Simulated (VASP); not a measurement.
Runs of VASP 6.6.1 on Sn. The structure is that of space group I4_1/amd (No. 141), or close to it. The cells are those of the table. 

| cell | further INCAR settings | gap on the mesh (eV) | pressure (GPa) |
| --- | --- | --- | --- |
| a = 4.446 Å, angles 97.2, 97.2, 138.5°, 2 atoms | ALGO = Fast; EDIFF = 1e-06; NBANDS = 21 | none | -0.8 |
| a = 4.496 Å, angles 96.8, 96.8, 139.6°, 2 atoms | ALGO = Fast; EDIFF = 1e-06; NBANDS = 21 | none | -1.4 |
| a = 4.414 Å, angles 98.0, 98.0, 136.2°, 2 atoms | ALGO = Fast; EDIFF = 1e-06; NBANDS = 21 | none | (a) |
| a = 4.406 Å, angles 97.8, 97.8, 136.8°, 2 atoms | ALGO = Fast; EDIFF = 1e-07; NBANDS = 21 | none | -0.6 |

Alike in all rows: task single point; level PBEsol; potentials or basis VASP PAW PBE potentials, release 64 (Sn_d); no spin polarisation; k mesh 16 × 16 × 16; cutoff (eV) 520; smearing gaussian 0.15 eV.

Problem. Fill in the values left out.

Solution. (a) -1.3.

Caveats: the PAW data sets were made with another functional, which shifts forces and pressure a little; spin-orbit coupling is left out, which moves the levels of the heavy elements.

A k mesh can miss the band edges, and the runs leave out spin-orbit coupling on Sn.

A gap of «none» marks levels without a gap at the run's occupations.

Timing: 4 timed runs behind this (PBEsol single point; inputs of 2 atoms) took 3 to 3.5 min of wall time each, on one MPI rank of Intel Xeon 6975P-C (Granite Rapids). Launch command: `mpirun -np 1 vasp_std > vasp.out`. The hosts were shared with other jobs, which can slow a run.
